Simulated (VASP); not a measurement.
Set up this calculation in VASP 6.6.1, as the native input.

- Task: single point
- Functional: PBE
- Potentials or basis: VASP PAW PBE potentials, release 64 (Sb, S)
- Cutoff: 500 eV
- k mesh: 3 × 3 × 3
- Occupations: gaussian, width 0.2 eV
- Spin: no spin polarisation
- Dipole correction: no
- Further INCAR settings: ALGO = Normal; EDIFF = 1e-06; NBANDS = 30

The structure of Sb7S lies in POSCAR:

```
Sb7S
1.0
    6.8423425443      0.0000000000      0.0000000000
    0.0000000000      6.8423425443      0.0000000000
    0.0000000000      0.0000000000      5.7997791327
Sb S
7 1
Direct
    0.5000000000      0.0000000000      0.2928797691
    0.0000000000      0.5000000000      0.2928797691
    0.5000000000      0.5000000000      0.2947124363
    0.7083810927      0.0000000000      0.7630912695
    0.2916189073      0.0000000000      0.7630912695
    0.0000000000      0.7083810927      0.7630912695
    0.0000000000      0.2916189073      0.7630912695
    0.0000000000      0.0000000000      0.1676047775
```

The cell was generated, and may not be a known phase.

The input as run:

INCAR

```
ALGO = Normal
EDIFF = 1E-6
ENCUT = 500
GGA = PE
GGA_COMPAT = F
ISIF = 2
ISMEAR = 0
LASPH = T
LCHARG = F
LREAL = F
LWAVE = F
NBANDS = 30
NELM = 120
PREC = Accurate
SIGMA = 0.2
```

KPOINTS

```
k-points
0
Gamma
  3 3 3
```

Potentials or basis: VASP PAW PBE potentials, release 64 (Sb, S).

Launch:

```console
$ cat potpaw_PBE.64/Sb/POTCAR potpaw_PBE.64/S/POTCAR > POTCAR
$ mpirun -np 1 vasp_std > vasp.out
```

It gave:

The pressure is 0.0 GPa. The largest force is 0.026 eV/Å and the band gap on the k mesh is zero (an odd number of electrons rules out a gap without spin polarisation).

Caveat: the k points lie up to 0.36 Å⁻¹ apart, too coarse for converged energies and pressures of a metal; spin-orbit coupling is left out, which moves the levels of the heavy elements; an odd number of electrons without spin polarisation forces a metal; a magnetic or distorted state may lie lower.

Wall time 47 s on 1 thread of Intel(R) Xeon(R) Processor (Emerald Rapids), on a shared host, peak memory 0.31 GiB.
